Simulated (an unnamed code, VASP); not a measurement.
## Two plane-wave programs on AlN

```xyz
8
Lattice="-1.5534 2.6905 0.0000 0.0000 0.0000 4.9786 4.6601 2.6905 0.0000" Properties=species:S:1:pos:R:3 pbc="T T T"
Al    0.0000    1.7937    4.9646
Al    3.1067    1.7937    4.9646
Al    1.5534    0.8968    2.4753
Al    3.1067    3.5873    2.4753
N     0.0000    1.7937    1.8859
N     3.1067    1.7937    1.8859
N     1.5534    0.8968    4.3752
N     3.1067    3.5873    4.3752
```

Alike in both runs: task single point; functional r2SCAN; k mesh 10 × 6 × 6; occupations fermi-dirac, width 0.02 eV; no spin polarisation.

```csv
,VASP,unnamed code
version,VASP 6.6.1,unnamed code
potentials or method,"VASP PAW PBE potentials, release 64 (Al, N)","PAW with the unnamed code's default frozen-core files, scalar-relativistic"
plane-wave cutoff (eV),660,500
valence electrons in the cell,32,32
```

```csv
,VASP,unnamed code,unnamed code less VASP
gap on the k mesh at the Fermi level (eV),4.92,4.88,-0.040
pressure (GPa),-0.4,0.0,+0.36
```

VASP's potentials were made for PBE, not for r2SCAN.

Cost of the runs:

- unnamed code: 5.5 s of wall time on 3 threads of an Intel Xeon 6975P-C (Granite Rapids), started by `dft run input.yaml --threads 3 --pin off --max-ram 8192MiB --backend cpu --events-out ev --progress --plain --runs-dir out`.

Each time is that of a single run on a host shared with other jobs, which can slow it. A time includes anything else that the run computed. The unnamed code was a development build. These times show the scale of the cost.
